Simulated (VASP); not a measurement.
A run of VASP 6.6.1 is set up as follows.

The input INCAR:

```
ALGO     = Normal         # electronic algorithm
EDIFF    = 1E-6           # SCF threshold, eV
ENCUT    = 520            # plane-wave cutoff, eV
GGA      = PE             # functional
ISIF     = 2              # what is computed and relaxed
ISMEAR   = 0              # smearing method
LASPH    = T              # aspherical terms in the spheres
LCHARG   = T              # write CHGCAR
LELF     = T              # ELF
LREAL    = Auto         
LVHAR    = T            
LWAVE    = F              # write WAVECAR
NBANDS   = 42             # bands
NELM     = 100            # most SCF steps
PREC     = Accurate       # precision mode
SIGMA    = 0.05           # smearing width, eV
```

File KPOINTS:

```
k-points
0
Gamma
  3 2 1
```

File POSCAR:

```
Al18H
1.0
    5.7275650000      0.0000000000      0.0000000000
    4.2956740000      7.4403250000      0.0000000000
    0.0000000000      0.0000000000     16.6765370000
Al H
18 1
Direct
    0.1666667000      0.1111111000      0.0599645000
    0.6666667000      0.1111111000      0.0599645000
    0.1666667000      0.4444444000      0.0599645000
    0.6666667000      0.4444444000      0.0599645000
    0.1666667000      0.7777778000      0.0599645000
    0.6666667000      0.7777778000      0.0599645000
   -0.1667122756      0.2219812359      0.1988705232
    0.3341644880      0.2221300409      0.2018857764
   -0.1631586900      0.5521415599      0.1995214233
    0.3326694261      0.5556530178      0.2003678124
   -0.1668842809      0.8905887865      0.2018306483
    0.3311194528      0.8884290033      0.2017851979
   -0.0033686462      0.0034266597      0.3400841870
    0.4956060916     -0.0010248885      0.3416234174
   -0.0080150510      0.3368049394      0.3409848319
    0.5006180323      0.3372017277      0.3409980874
    0.0035940851      0.6608060355      0.3414066296
    0.5053501709      0.6603966805      0.3411538775
    0.5132501258      0.0003705152      0.4380145494
```

Potentials or basis: VASP PAW PBE potentials, release 64 (Al, H).

Command:

```console
$ cat potpaw_PBE.64/Al/POTCAR potpaw_PBE.64/H/POTCAR > POTCAR
$ mpirun -np 1 vasp_std > vasp.out
```

(1) Predict the largest force.

Results:

(1) 0.149 eV/Å.

Caveat: the k points lie up to 0.42 Å⁻¹ apart.

Run time: the PBE single point behind this (19 atoms in its input) took 8.4 min of wall time on one MPI rank of Intel Xeon 8259CL. The host was shared with other jobs.
